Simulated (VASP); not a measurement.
Set up this calculation in VASP 6.6.1, as the native input.

| Property | Result |
| --- | --- |
| Task | single point |
| Functional | PBE |
| Potentials or basis | VASP PAW PBE potentials, release 64 (Dy_3, Be, F), 4f in core |
| Cutoff | 600 eV |
| k mesh | 6 × 6 × 4 |
| Occupations | gaussian, width 0.1 eV |
| Spin | no spin polarisation |
| Dipole correction | no |
| Mended | yes |
| Further INCAR settings | ALGO = Normal; EDIFF = 1e-06; NBANDS = 22 |

The structure of DyBe2F2 lies in POSCAR:

```
DyBe2F2
1.0
    3.9858959891      0.0000000000      0.0000000000
   -1.9929479946      3.4518871834      0.0000000000
    0.0000000000      0.0000000000      8.0259765484
Dy Be F
1 2 2
Direct
    0.0000000000      0.0000000000      0.5000000000
    0.0000000000      0.0000000000      0.8679685501
    0.0000000000      0.0000000000      0.1320314499
    0.3333333333      0.6666666667      0.5000000000
    0.6666666667      0.3333333333      0.5000000000
```

The cell was built from a structure type or drawn by symmetry, and may not be a known phase.

The input as run:

INCAR

```
PREC = Accurate ; ENCUT = 600
EDIFF = 1E-6 ; ISMEAR = 0
SIGMA = 0.1 ; LREAL = F
LASPH = T ; NELM = 200
ALGO = Normal ; ISIF = 2
LWAVE = F ; LCHARG = F
GGA = PE ; NBANDS = 22
GGA_COMPAT = F ; LMAXMIX = 6
```

KPOINTS

```
Automatic mesh
0
Gamma
  6 6 4
```

Potentials or basis: VASP PAW PBE potentials, release 64 (Dy_3, Be, F), 4f in core.

Launch:

```console
$ cat potpaw_PBE.64/Dy_3/POTCAR potpaw_PBE.64/Be/POTCAR potpaw_PBE.64/F/POTCAR > POTCAR
$ mpirun -np 1 vasp_std > vasp.out
```

Results of the run:

The pressure is 0.2 GPa. The largest force is 0.022 eV/Å and the band gap on the k mesh is zero (an odd number of electrons rules out a gap without spin polarisation).

Caveat: spin-orbit coupling is left out, which moves the levels of the heavy elements; the 4f electrons are frozen in the core, so they carry no moment and show no levels; an odd number of electrons without spin polarisation forces a metal; a magnetic or distorted state may lie lower; the run has no spin polarisation.

It took 51 s on 1 thread of Intel(R) Xeon(R) Platinum 8488C (Sapphire Rapids) (shared host), peak memory 0.28 GiB.
